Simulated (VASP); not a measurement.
Runs of VASP 6.6.1 on Cu. The structure is that of space group Cmcm (No. 63), or close to it. The cells are those of the table. 

```tsv
level	potentials or basis	cell	k mesh	cutoff (eV)	smearing	grid for exact exchange (PRECFOCK)	share of exact exchange	screening parameter	gap on the mesh (eV)	pressure (GPa)	largest force (eV/Å)
PBEsol-based global hybrid with 25 % exact exchange	VASP PAW PBE potentials, release 64 (Cu)	a = 4.159, b = 4.159, c = 2.475 Å, angles 90.0, 90.0, 145.9°, 2 atoms	6 × 6 × 6	520	fermi-dirac 0.05 eV	Normal	0.25	-	none	0.3	0.03
r2SCAN	VASP PAW PBE potentials, release 64 (Cu)	a = 4.159, b = 4.159, c = 2.475 Å, angles 90.0, 90.0, 145.9°, 2 atoms	11 × 11 × 11	520	fermi-dirac 0.05 eV	-	-	-	none	1.0	0.02
PBE-based screened hybrid with 25 % exact exchange	VASP PAW PBE potentials, release 64 (Cu)	a = 4.159, b = 4.159, c = 2.475 Å, angles 90.0, 90.0, 145.9°, 2 atoms	6 × 6 × 6	520	fermi-dirac 0.05 eV	Normal	0.25	0.3 1/Å	none	6.8	0.06
HSE06	VASP PAW PBE potentials, release 64 (Cu)	a = 4.159, b = 4.159, c = 2.475 Å, angles 90.0, 90.0, 145.9°, 2 atoms	6 × 6 × 6	520	fermi-dirac 0.05 eV	Normal	0.25	0.2079 1/Å	none	6.8	0.06
r2SCAN	VASP PAW PBE potentials, release 64 (Cu)	a = 4.240, b = 4.240, c = 2.524 Å, angles 90.0, 90.0, 145.9°, 2 atoms	11 × 11 × 11	520	fermi-dirac 0.05 eV	-	-	-	none	(b)	0.06
PBE0	VASP PAW PBE potentials, release 64 (Cu)	a = 4.159, b = 4.159, c = 2.475 Å, angles 90.0, 90.0, 145.9°, 2 atoms	6 × 6 × 6	520	fermi-dirac 0.05 eV	Normal	0.25	-	none	(a)	0.06
r2SCAN	VASP PAW PBE potentials, release 64 (Cu)	a = 4.214, b = 4.214, c = 2.508 Å, angles 90.0, 90.0, 145.9°, 2 atoms	11 × 11 × 11	520	fermi-dirac 0.05 eV	-	-	-	none	-4.4	0.04
PBE	VASP PAW PBE potentials, release 64 (Cu_sv_GW)	a = 4.159, b = 4.159, c = 2.475 Å, angles 90.0, 90.0, 145.9°, 2 atoms	15 × 15 × 15	820	methfessel-paxton 0.1 eV	-	-	-	none	4.7	0.04
r2SCAN	VASP PAW PBE potentials, release 64 (Cu)	a = 4.186, b = 4.186, c = 2.492 Å, angles 90.0, 90.0, 145.9°, 2 atoms	11 × 11 × 11	520	fermi-dirac 0.05 eV	-	-	-	none	-1.9	0.01
```

Alike in all rows: task single point; no spin polarisation.

Q: Estimate the missing entries.

A: (a) 6.2; (b) -6.5.

Caveats: some runs use coarse meshes; the PAW data sets were made with another functional, which shifts forces and pressure a little (at least some runs); the cell stands under tension (at least some runs); the cell stands under pressure (at least some runs).

A gap of «none» marks levels without a gap at the run's occupations.

The runs don't all hold the same shells in valence.

Run times: 9 timed runs behind this (inputs of 2 atoms) took 1.8 to 84 min of wall time each (median 17 min), on 1 to 2 MPI ranks of various Intel Xeon processors. Among them: r2SCAN single point (4 runs), 1.8 to 1.9 min each on one MPI rank; PBE single point, 17 min on one MPI rank; PBE0 single point, 52 min on 2 MPI ranks; HSE06 single point, 84 min on 2 MPI ranks. Launch command of the longest: `mpirun -np 2 vasp_std > vasp.out`. The times give a sense of scale, and aren't a controlled comparison. The hosts were shared with other jobs.
